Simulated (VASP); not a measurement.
# SiO2 (P4_2/nmc) in VASP: a series of runs

SiO2 is run at these levels: r2SCAN, HSE06, PBE0; tasks: relaxation of cell and atoms, single point.

Everything below comes from runs of VASP 6.6.1. Logs are shortened: lines on timing, memory, paths and dates and some standing lists are left out, and cuts for length are marked.

## 1. The cell of the first run

It takes space group P4_2/nmc (No. 137, tetragonal). Conventional cell: a = 2.836 Å, b = 2.836 Å, c = 9.615 Å, α = 90.00°, β = 90.00°, γ = 90.00°. Si (site symmetry -4m2) has 4 O at 1.66 Å within 2.2 Å. O (site symmetry 2mm) has 2 Si at 1.66 Å within 2.2 Å.

## 2. Relaxation of cell and atoms, r2SCAN

Input file POSCAR:

```
SiO2
1.0
    2.8364651460      0.0000000000      0.0000000000
    0.0000000000      2.8364651460      0.0000000000
    0.0000000000      0.0000000000      9.6148461023
Si O
2 4
Direct
    0.0000000000      0.0000000000      0.0000000000
    0.5000000000      0.5000000000      0.5000000000
    0.0000000000      0.5000000000      0.4108616775
    0.0000000000      0.5000000000      0.9108616775
    0.5000000000      0.0000000000      0.5891383225
    0.5000000000      0.0000000000      0.0891383225
```

Input file INCAR.step1:

```
PREC = Accurate
ENCUT = 600
ISMEAR = -1
SIGMA = 0.02
LREAL = F
LASPH = T
NELM = 60
GGA = PE
ALGO = Normal
EDIFF = 1E-4
LWAVE = T
LCHARG = F
```

Input file INCAR.step2:

```
PREC = Accurate
ENCUT = 600
EDIFF = 1E-6
ISMEAR = -1
SIGMA = 0.02
LREAL = F
LASPH = T
NELM = 60
ALGO = Normal
ISIF = 3
LWAVE = F
LCHARG = F
METAGGA = R2SCAN
LMIXTAU = T
IBRION = 2
NSW = 80
EDIFFG = -0.005
ISTART = 1
```

Input file KPOINTS:

```
Automatic mesh
0
Gamma
  8 8 4
```

Potentials or basis: VASP PAW PBE potentials, release 64 (Si, O).

The run is started by

```bash
cat potpaw_PBE.64/Si/POTCAR potpaw_PBE.64/O/POTCAR > POTCAR
cp INCAR.step1 INCAR
mpirun -np 1 vasp_std > vasp.out
cp INCAR.step2 INCAR
mpirun -np 1 vasp_std > vasp.out
```

OUTCAR:

```text
PREC = Accurate
   ENCUT = 600
   EDIFF = 1E-6
   ISMEAR = -1
   LREAL = F
   LASPH = T
   NELM = 60
   ISIF = 3
   METAGGA = R2SCAN
   IBRION = 2
   NSW = 80
   EDIFFG = -0.005
   ISTART = 1

 ion  position               nearest neighbor table
   1  0.000  0.000  0.000-   4 1.66   6 1.66   4 1.66   6 1.66
   2  0.500  0.500  0.500-   3 1.66   5 1.66   5 1.66   3 1.66
   3  0.000  0.500  0.411-   2 1.66   2 1.66
   4  0.000  0.500  0.911-   1 1.66   1 1.66
   5  0.500  0.000  0.589-   2 1.66   2 1.66
   6  0.500  0.000  0.089-   1 1.66   1 1.66

  LATTYP: Found a simple tetragonal cell.
 ALAT       =     2.8364651460
 C/A-ratio  =     3.3897282735

  Lattice vectors:

 A1 = (   2.8364651460,   0.0000000000,   0.0000000000)
 A2 = (   0.0000000000,   2.8364651460,   0.0000000000)
 A3 = (   0.0000000000,   0.0000000000,   9.6148461023)

Analysis of symmetry for initial positions (statically):
=====================================================================
 Subroutine PRICEL returns:
 Original cell was already a primitive cell.

 Routine SETGRP: Setting up the symmetry group for a
 simple tetragonal supercell.

 Subroutine GETGRP returns: Found 16 space group operations
 (whereof  8 operations were pure point group operations)
 out of a pool of 16 trial point group operations.

The static configuration has the point symmetry D_2d.
 The point group associated with its full space group is D_4h.

Analysis of symmetry for dynamics (positions and initial velocities):
=====================================================================
 Subroutine PRICEL returns:
 Original cell was already a primitive cell.

 Routine SETGRP: Setting up the symmetry group for a
 simple tetragonal supercell.

 Subroutine GETGRP returns: Found 16 space group operations
 (whereof  8 operations were pure point group operations)
 out of a pool of 16 trial point group operations.

The dynamic configuration has the point symmetry D_2d.
 The point group associated with its full space group is D_4h.

 Subroutine INISYM returns: Found 16 space group operations
 (whereof  8 operations are pure point group operations),
 and found     1 'primitive' translations

----------------------------------------------------------------------------------------

                                     Primitive cell

  volume of cell :      77.3566

  direct lattice vectors                    reciprocal lattice vectors
     2.836465146  0.000000000  0.000000000     0.352551485  0.000000000  0.000000000
     0.000000000  2.836465146  0.000000000     0.000000000  0.352551485  0.000000000
     0.000000000  0.000000000  9.614846102     0.000000000  0.000000000  0.104005825

  length of vectors
     2.836465146  2.836465146  9.614846102     0.352551485  0.352551485  0.104005825

  position of ions in fractional coordinates (direct lattice)
     0.000000000  0.000000000  0.000000000
     0.500000000  0.500000000  0.500000000
     0.000000000  0.500000000  0.410861678
     0.000000000  0.500000000  0.910861678
     0.500000000  0.000000000  0.589138322
     0.500000000  0.000000000  0.089138322

  ion indices of the primitive-cell ions
   primitive index   ion index
                 1           1
                 2           2
                 3           3
                 4           4
                 5           5
                 6           6

----------------------------------------------------------------------------------------

 KPOINTS: Automatic mesh

Automatic generation of k-mesh.
 Grid dimensions read from file:
 generate k-points for:    8    8    4

 Generating k-lattice:

  Cartesian coordinates                     Fractional coordinates (reciprocal lattice)
     0.044068936  0.000000000  0.000000000     0.125000000  0.000000000  0.000000000
     0.000000000  0.044068936  0.000000000     0.000000000  0.125000000  0.000000000
     0.000000000  0.000000000  0.026001456     0.000000000  0.000000000  0.250000000

  Length of vectors
     0.044068936  0.044068936  0.026001456

[... 44 lines left out ...]
 conjugate gradient relaxation of ions
 non-spin polarized calculation
  energy-cutoff  :      600.00
  volume of cell :       77.36
 maximum number of plane-waves:      2602
 NGX is ok and might be reduce to    24

--------------------------------------- Ionic step        1  -------------------------------------------

 number of electron      32.0000019 magnetization

 Free energy of the ion-electron system (eV)
  ---------------------------------------------------
  ext. energy  EPLUGINS =         0.00000000
  ---------------------------------------------------
  free energy    TOTEN  =       -58.01465900 eV

  energy without entropy =      -58.01465900  energy(sigma->0) =      -58.01465900

------------------------ aborting loop because EDIFF is reached ----------------------------------------

  FORCE on cell =-STRESS in cart. coord.  units (eV):
  Direction    XX          YY          ZZ          XY          YZ          ZX
  --------------------------------------------------------------------------------------
  -------------------------------------------------------------------------------------
  Total       -2.5747184     -2.5747184     -2.4221582      0.0000000      0.0000000     -0.0000000
  in kB      -53.3264992    -53.3264992    -50.1667365      0.0000000      0.0000000     -0.0000000
  external PRESSURE =     -52.2732450 kB  Pullay stress =       0.0000000 kB
[... 101 lines left out ...]
  FREE ENERGIE OF THE ION-ELECTRON SYSTEM (eV)
  ---------------------------------------------------
  free  energy   TOTEN  =       -58.0509368542 eV

  energy  without entropy=      -58.0509368542  energy(sigma->0) =      -58.05093685

 E-fermi :   1.6795     XC(G=0):  -9.9914

 val. band max:        1.2190561398   @ k =   0.2500   0.2500   0.0000
 cond. band min:       7.0063368931   @ k =   0.0000   0.0000   0.0000
 fundamental gap:      5.7872807533
 Fermi energy:         1.6795137383

 k-point     1 :       0.0000    0.0000    0.0000
  band No.  band energies     occupation
      1     -19.5978      2.00000
      2     -19.5325      2.00000
      3     -16.9487      2.00000
      4     -16.8452      2.00000
      5      -3.3588      2.00000
      6      -3.3588      2.00000
[... 541 lines left out ...]
     19      11.8473      0.00000
     20      11.8473      0.00000

 [... further k-points ...]

[... ionic steps 4 to 32 ...]

--------------------------------------- Ionic step       33  -------------------------------------------

 number of electron      32.0000018 magnetization

------------------------ aborting loop because EDIFF is reached ----------------------------------------
[... 75 lines left out ...]
--------------------------------------- Ionic step       35  -------------------------------------------

 number of electron      32.0000018 magnetization

 Free energy of the ion-electron system (eV)
  ---------------------------------------------------
  ext. energy  EPLUGINS =         0.00000000
  ---------------------------------------------------
  free energy    TOTEN  =       -58.14303107 eV

  energy without entropy =      -58.14303107  energy(sigma->0) =      -58.14303107

 E-fermi :   2.7508     XC(G=0): -10.7290

 val. band max:        2.3444452032   @ k =   0.2500   0.2500   0.0000
 cond. band min:       8.2631939553   @ k =   0.0000   0.0000   0.0000
 fundamental gap:      5.9187487521
 Fermi energy:         2.7507865335

 k-point     1 :       0.0000    0.0000    0.0000
  band No.  band energies     occupation
      1     -18.5911      2.00000
      2     -18.4084      2.00000
      3     -16.0223      2.00000
      4     -15.7528      2.00000
      5      -2.1894      2.00000
      6      -2.1894      2.00000
[... 541 lines left out ...]
     19      13.0967      0.00000
     20      13.0967      0.00000

 [... further k-points ...]

------------------------ aborting loop because EDIFF is reached ----------------------------------------

  FORCE on cell =-STRESS in cart. coord.  units (eV):
  Direction    XX          YY          ZZ          XY          YZ          ZX
  --------------------------------------------------------------------------------------
  -------------------------------------------------------------------------------------
  Total        0.0165883      0.0165883      0.0045474      0.0000000      0.0000000     -0.0000000
  in kB        0.4107371      0.4107371      0.1125969      0.0000000      0.0000000     -0.0000000
  external PRESSURE =       0.3113570 kB  Pullay stress =       0.0000000 kB
[... 21 lines left out ...]
  FREE ENERGIE OF THE ION-ELECTRON SYSTEM (eV)
  ---------------------------------------------------
  free  energy   TOTEN  =       -58.1430310743 eV

  energy  without entropy=      -58.1430310743  energy(sigma->0) =      -58.14303107

 reached required accuracy - stopping structural energy minimisation
```

Run time: 62 min. Hardware: 1 thread of Intel Xeon Platinum 8488C (Sapphire Rapids), shared host; peak memory 0.25 GiB.

Results:

| Quantity | Value |
| --- | --- |
| Free energy | -58.1430 eV |
| Relaxed volume | 10.78 Å³/atom |
| Relaxed cell | a = 2.829 Å, b = 2.829 Å, c = 8.082 Å, α = 90.00°, β = 90.00°, γ = 90.00° |
| Space group after relaxing (to 0.1 Å) | P4_2/nmc (No. 137) |
| Energy gained by relaxing | 21.4 meV/atom |
| Ionic steps | 35 |
| Pressure after relaxing | 0.0 GPa |
| Band gap on the k mesh | 5.92 eV (least direct gap 6.29 eV) |

The path:
```
step  energy change (eV)  largest force (eV/Å)  pressure (GPa)  volume (Å³)
   1              0.0000                0.4951           -5.23        77.36
   2              0.0913                1.1578           10.47        72.74
   3             -0.0363                0.0413           -0.26        75.70
   4             -0.0363                0.0529           -0.16        75.67
   5             -0.0391                0.0694           -0.22        75.46
   6             -0.0465                0.1193           -0.38        74.83
   7             -0.0567                0.2226           -0.66        73.55
   8             -0.0562                0.4310           -0.97        70.89
   9             -0.0594                0.3476           -0.82        72.08
  10             -0.0605                0.3454           -0.85        71.98
  11             -0.0638                0.3332           -0.95        71.68
  12             -0.0702                0.3131           -1.15        71.09
  13             -0.0818                0.2765           -1.48        69.89
  14             -0.0989                0.2166           -1.84        67.49
  15             -0.0891                0.1279           -1.09        62.62
  16             -0.1017                0.2454           -1.43        65.66
  17             -0.1156                0.2169           -0.38        65.07
  18             -0.1236                0.1430            2.24        63.63
  19             -0.1252                0.1659            1.46        64.05
  20             -0.1268                0.1204           -0.86        64.33
  21             -0.1279                0.0081            0.04        64.22
  22             -0.1279                0.0038            0.06        64.22
  23             -0.1279                0.0079            0.09        64.24
  24             -0.1280                0.0046            0.08        64.29
  25             -0.1282                0.0052            0.10        64.41
  26             -0.1283                0.0045            0.14        64.64
  27             -0.1283                0.0198           -0.19        64.77
  28             -0.1284                0.0112           -0.04        64.71
  29             -0.1284                0.0107           -0.04        64.70
  30             -0.1284                0.0062            0.04        64.67
  31             -0.1284                0.0107            0.00        64.69
  32             -0.1284                0.0092           -0.03        64.70
  33             -0.1284                0.0092           -0.03        64.70
  34             -0.1284                0.0095           -0.02        64.70
  35             -0.1284                0.0000            0.03        64.71
```

Final structure:
```
Si O
1.0
     2.82948    0.00000    0.00000
     0.00000    2.82948    0.00000
     0.00000    0.00000    8.08235
Si O
2 4
Direct
  0.00000 0.00000 0.00000
  0.50000 0.50000 0.50000
  0.00000 0.50000 0.39690
  0.00000 0.50000 0.89690
  0.50000 0.00000 0.60310
  0.50000 0.00000 0.10310
```

Caveat: the volume moved by over 15 % at a fixed basis, so the end points are rough; the PAW data sets were made with another functional, which shifts forces and pressure a little.

## 3. Single point, HSE06

This run uses another cell than the first one, of 10.90 Å³/atom.

Input file POSCAR:

```
SiO2
1.0
    2.8254082387      0.0000000000      0.0000000000
    0.0000000000      2.8254082387      0.0000000000
    0.0000000000      0.0000000000      8.1888873168
Si O
2 4
Direct
    0.5000000000      0.5000000000      0.5000000000
    0.0000000000      0.0000000000      0.0000000000
    0.0000000000      0.5000000000      0.6020425943
    0.5000000000      0.0000000000      0.8979574057
    0.5000000000      0.0000000000      0.3979574057
    0.0000000000      0.5000000000      0.1020425943
```

Input file INCAR.step1:

```
PREC     = Accurate       # precision mode
ENCUT    = 520            # plane-wave cutoff, eV
EDIFF    = 1E-5           # SCF threshold, eV
ISMEAR   = 0              # smearing method
SIGMA    = 0.01           # smearing width, eV
LREAL    = False          # projectors in reciprocal space
LASPH    = True           # aspherical terms in the spheres
NELM     = 60             # most SCF steps
ALGO     = Normal         # electronic algorithm
ISIF     = 2              # what is computed and relaxed
LWAVE    = True           # write WAVECAR
LCHARG   = False          # write CHGCAR
NBANDS   = 25             # bands
GGA      = PE             # functional
KPAR     = 2
```

Input file INCAR.step2:

```
PREC     = Accurate       # precision mode
ENCUT    = 520            # plane-wave cutoff, eV
EDIFF    = 1E-6           # SCF threshold, eV
ISMEAR   = 0              # smearing method
SIGMA    = 0.01           # smearing width, eV
LREAL    = False          # projectors in reciprocal space
LASPH    = True           # aspherical terms in the spheres
NELM     = 60             # most SCF steps
ALGO     = Normal         # electronic algorithm
ISIF     = 2              # what is computed and relaxed
LWAVE    = False          # write WAVECAR
LCHARG   = False          # write CHGCAR
GGA      = PE             # functional
LHFCALC  = True           # exact exchange
HFSCREEN = 0.2079         # screening, 1/A
PRECFOCK = Fast         
NBANDS   = 25             # bands
ISTART   = 1            
KPAR     = 2
```

Input file KPOINTS:

```
regular mesh
0
Gamma
  6 6 2
```

Potentials or basis: VASP PAW PBE potentials, release 64 (Si, O).

The run is started by

```bash
cat potpaw_PBE.64/Si/POTCAR potpaw_PBE.64/O/POTCAR > POTCAR
cp INCAR.step1 INCAR
mpirun -np 2 vasp_std > vasp.out
cp INCAR.step2 INCAR
mpirun -np 2 vasp_std > vasp.out
```

It took 10 min on 2 MPI ranks of Intel Xeon Platinum 8275CL at 3.00GHz (Skylake/Cascade Lake), shared host; peak memory 0.29 GiB.

The run converged. Its results:

- Free energy: -56.6771 eV
- Pressure: 0.2 GPa
- Largest force: 0.128 eV/Å
- Band gap on the k mesh: 7.15 eV (least direct gap 7.48 eV)

Forces in eV/Å, atoms in the order of the input:
```
Si   0.000  0.000  0.000
Si   0.000  0.000  0.000
O    0.000  0.000 -0.128
O    0.000  0.000  0.128
O    0.000  0.000  0.128
O    0.000  0.000 -0.128
```

Stress tensor (GPa, compression positive):
```
0.06 0.00 0.00
0.00 0.06 0.00
0.00 0.00 0.38
```

Levels at points of the mesh, in eV from the valence-band top:
```
           k point  band 14  band 15  band 16  band 17  band 18  band 19
(0.00, 0.00, 0.00)    -0.54    -0.32    -0.32     7.15     8.63     8.76
(0.50, 0.00, 0.00)    -0.60    -0.33    -0.33    10.34    10.34    12.62
(0.50, 0.50, 0.00)    -2.16    -0.69    -0.69     9.29     9.29    10.76
(0.00, 0.00, 0.50)    -0.52    -0.34    -0.34     7.90     7.90     9.06
(0.50, 0.00, 0.50)    -0.69    -0.33    -0.33    10.38    10.38    12.84
(0.50, 0.50, 0.50)    -2.34    -0.70    -0.70     9.98     9.98     9.98
```

Caveat: the PAW data sets were made with another functional, which shifts forces and pressure a little. A k mesh can miss the band edges.

## 4. Single point, PBE0

This run uses another cell than the first one, of 10.90 Å³/atom.

POSCAR is that of step 3.

Input file INCAR.step1:

```
PREC = Accurate ; ENCUT = 520
EDIFF = 1E-5 ; ISMEAR = 0
SIGMA = 0.01 ; LREAL = False
LASPH = True ; NELM = 80
ALGO = Normal ; ISIF = 2
LWAVE = True ; LCHARG = False
NBANDS = 25 ; GGA = PE
KPAR = 2
```

Input file INCAR.step2:

```
PREC = Accurate ; ENCUT = 520
EDIFF = 1E-6 ; ISMEAR = 0
SIGMA = 0.01 ; LREAL = False
LASPH = True ; NELM = 80
ALGO = Normal ; ISIF = 2
LWAVE = False ; LCHARG = False
GGA = PE ; LHFCALC = True
AEXX = 0.25 ; PRECFOCK = Fast
NBANDS = 25 ; ISTART = 1
KPAR = 2
```

KPOINTS is that of step 3.

The run is started by

```bash
cat potpaw_PBE.64/Si/POTCAR potpaw_PBE.64/O/POTCAR > POTCAR
cp INCAR.step1 INCAR
mpirun -np 2 vasp_std > vasp.out
cp INCAR.step2 INCAR
mpirun -np 2 vasp_std > vasp.out
```

It took 9.9 min on 2 MPI ranks of Intel Xeon Platinum 8275CL at 3.00GHz (Skylake/Cascade Lake), shared host; peak memory 0.2 GiB.

The run converged. Its results:

| Property | Result |
| --- | --- |
| Free energy | -59.8987 eV |
| Pressure | 0.0 GPa |
| Largest force | 0.133 eV/Å |
| Band gap on the k mesh | 7.93 eV (least direct gap 8.25 eV) |

Forces in eV/Å, atoms in the order of the input:
```
Si   0.000  0.000  0.000
Si   0.000  0.000  0.000
O    0.000  0.000 -0.133
O    0.000  0.000  0.133
O    0.000  0.000  0.133
O    0.000  0.000 -0.133
```

Stress tensor (GPa, compression positive):
```
-0.10  0.00  0.00
 0.00 -0.10  0.00
 0.00  0.00  0.19
```

Levels at points of the mesh, in eV from the valence-band top:
| k point | band 14 | band 15 | band 16 | band 17 | band 18 | band 19 |
| --- | --- | --- | --- | --- | --- | --- |
| (0.00, 0.00, 0.00) | -0.54 | -0.32 | -0.32 | 7.93 | 9.42 | 9.55 |
| (0.50, 0.00, 0.00) | -0.60 | -0.33 | -0.33 | 11.13 | 11.13 | 13.42 |
| (0.50, 0.50, 0.00) | -2.17 | -0.70 | -0.70 | 10.07 | 10.07 | 11.56 |
| (0.00, 0.00, 0.50) | -0.52 | -0.34 | -0.34 | 8.68 | 8.68 | 9.85 |
| (0.50, 0.00, 0.50) | -0.69 | -0.33 | -0.33 | 11.17 | 11.17 | 13.63 |
| (0.50, 0.50, 0.50) | -2.35 | -0.71 | -0.71 | 10.77 | 10.77 | 10.77 |

Caveat: the PAW data sets were made with another functional, which shifts forces and pressure a little.

## 5. Summary

```csv
task,level,cell,k mesh,cutoff (eV),smearing,grid for exact exchange (PRECFOCK),share of exact exchange,screening parameter,gap on the mesh (eV),pressure (GPa),largest force (eV/Å)
relaxation of cell and atoms,r2SCAN,"relaxed from a = 2.836, b = 2.836, c = 9.615 Å, 6 atoms, atomic positions A",8 × 8 × 4,600,fermi-dirac 0.02 eV,-,-,-,5.92,0.0,-
single point,HSE06,"a = 2.825, b = 2.825, c = 8.189 Å, 6 atoms, atomic positions B",6 × 6 × 2,520,gaussian 0.01 eV,Fast,0.25,0.2079 1/Å,7.15,0.2,0.13
single point,PBE0,"a = 2.825, b = 2.825, c = 8.189 Å, 6 atoms, atomic positions B",6 × 6 × 2,520,gaussian 0.01 eV,Fast,0.25,-,7.93,0.0,0.13
```

Alike in all rows: potentials or basis VASP PAW PBE potentials, release 64 (Si, O); no spin polarisation.

Caveats: the PAW data sets were made with another functional, which shifts forces and pressure a little; the volume moved by over 15 % at a fixed basis, so the end points are rough (at least some runs).

Total energies depend on the potentials used, so only differences within one code and one set of settings carry meaning.
